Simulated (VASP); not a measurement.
# Sc: single point with r2SCAN

Sc:

```
Sc
1.0
     3.32807    0.00000    0.00000
    -1.66404    2.88219    0.00000
     0.00000    0.00000    5.21215
Sc
2
Direct
  0.33333 0.66667 0.25000
  0.66667 0.33333 0.75000
```

- Program: VASP 6.6.1
- Task: single point
- Functional: r2SCAN
- Potentials or basis: VASP PAW PBE potentials, release 64 (Sc_sv)
- Cutoff: 520 eV
- k mesh: 11 × 11 × 6
- Occupations: methfessel-paxton, width 0.3 eV
- Spin: no spin polarisation
- Dipole correction: no
- Further INCAR settings: ALGO = Normal; EDIFF = 1e-07; NBANDS = 18

```json
{
 "Pressure": "0.0 GPa",
 "Band gap on the k mesh": "zero (bands 11 and 12 overlap by 1.52 eV)"
}
```

Stress tensor (GPa, compression positive):
```
 0.12  0.00  0.00
 0.00  0.12  0.00
 0.00  0.00 -0.14
```

Levels at points of the mesh, in eV from the Fermi level:
```csv
k point,band 7,band 8,band 9,band 10,band 11,band 12,band 13,band 14,band 15,band 16
"(0.00, 0.00, 0.00)",-28.99,-28.98,-5.47,-1.68,0.40,1.80,1.80,2.04,2.27,2.27
"(0.00, 0.00, 0.50)",-29.02,-29.02,-3.87,-3.87,1.08,1.08,1.73,1.73,1.73,1.73
```

Wall time 4.3 min on 1 thread of Intel(R) Xeon(R) Platinum 8488C (Sapphire Rapids) (shared host), peak memory 0.2 GiB.

Caveat: the PAW data sets were made with another functional, which shifts forces and pressure a little.
